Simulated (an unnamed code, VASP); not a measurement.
**One calculation of As, two programs**

File INCAR:

```
SYSTEM = As
PREC = Accurate
ENCUT = 600
EDIFF = 1E-7
ISMEAR = 0
SIGMA = 0.05
LREAL = .False.
LASPH = .True.
NELM = 80
ALGO = Normal
ISIF = 3
LWAVE = .False.
LCHARG = .False.
IBRION = 2
NSW = 80
EDIFFG = -0.01
```

The input KPOINTS:

```
Automatic mesh
0
Gamma
  14 14 14
  0 0 0
```

File POSCAR:

```
As
1.0
    1.8797500000      1.0852741685      3.4857666667
   -1.8797500000      1.0852741685      3.4857666667
    0.0000000000     -2.1705483370      3.4857666667
As
2
Direct
    0.2275400000      0.2275400000      0.2275400000
    0.7724600000      0.7724600000      0.7724600000
```

Input for the unnamed code:

```yaml
crystal:
  lattice:
    - [1.87975, 1.0852741685, 3.4857666667]
    - [-1.87975, 1.0852741685, 3.4857666667]
    - [0.0, -2.170548337, 3.4857666667]
  atoms:
    - { symbol: As, position: [0.22754, 0.22754, 0.22754] }
    - { symbol: As, position: [0.77246, 0.77246, 0.77246] }
basis:
  ecutwfc: 600
  ecutrho_ratio: 5
kpoints:
  mp_grid: { grid: [14, 14, 14] }
hamiltonian:
  xc: lda
scf:
  occupations: { method: gaussian, width: 0.05 }
output:
  forces: true
  stress: true
  eigenvalues: true
relax:
  f_tol: 0.01
  max_steps: 60
  cell: { stress_tol: 0.15 }
```

Alike in both runs: task relaxation of cell and atoms; functional LDA; k mesh 14 × 14 × 14; occupations gaussian, width 0.05 eV; no spin polarisation.

```csv
,VASP,unnamed code
version,VASP 6.6.1,unnamed code
potentials or method,"VASP PAW LDA potentials, release 64 (As)","scalar-relativistic, plane waves, PAW"
plane-wave cutoff (eV),600,600
valence electrons in the cell,10,30
```

```csv
,VASP,unnamed code,unnamed code less VASP
relaxed volume (Å³/atom),20.43,20.37,-0.066
relaxed length of the cell vector where the two differ most in proportion (Å),3.975,3.973,-0.0016
```

LDA's correlation is that of Perdew and Zunger in VASP and of Perdew and Wang (1992) in the unnamed code. VASP's potentials hold 10 valence electrons a cell and the unnamed code's 30, so a difference there can come from the potentials and not from the codes.
